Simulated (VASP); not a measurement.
Runs of VASP 6.6.1 on Nb. The structure is that of space group I4_1/amd (No. 141), or close to it. The cells are those of the table. 

| task | cell | cutoff (eV) | gap on the mesh (eV) | pressure (GPa) |
| --- | --- | --- | --- | --- |
| single point | a = 3.939 Å, angles 97.5, 97.5, 137.7°, 2 atoms | 520 | none | -0.2 |
| single point | a = 3.485 Å, angles 97.7, 97.7, 137.0°, 2 atoms | 520 | none | (b) |
| single point | a = 3.797 Å, angles 97.6, 97.6, 137.3°, 2 atoms | 520 | none | 18.2 |
| single point | a = 3.314 Å, angles 97.7, 97.7, 137.2°, 2 atoms | 520 | none | (a) |
| single point | a = 3.123 Å, angles 97.6, 97.6, 137.5°, 2 atoms | 520 | none | 389.9 |
| single point | a = 3.645 Å, angles 97.7, 97.7, 137.1°, 2 atoms | 520 | none | 48.6 |
| relaxation of shape and atoms at fixed volume | relaxed from a = 3.126 Å, angles 97.5, 97.5, 137.7°, 2 atoms | 600 | none | 390.2 |

Alike in all rows: level PBE; potentials or basis VASP PAW PBE potentials, release 64 (Nb_sv); no spin polarisation; k mesh 15 × 15 × 15; smearing fermi-dirac 0.1 eV.

Task: Fill in the values left out.

Result: (a) 197.3; (b) 101.0.

Caveats: the cell stands under pressure (at least some runs).

A k mesh can miss the band edges, and the runs leave out spin-orbit coupling on Nb.

A gap of «none» marks levels without a gap at the run's occupations.

Wall times with 2 atoms in the input: PBE single point (6 runs), 58 s to 4.7 min each; PBE cell relaxation, 4.4 min. They ran on one MPI rank of Intel Xeon Platinum 8259CL (Skylake/Cascade Lake) or Intel Xeon Platinum 8488C (Sapphire Rapids). Launch command: `mpirun -np 1 vasp_std > vasp.out`. Each time covers all that its run computed. The hosts were shared, so the times are rough.
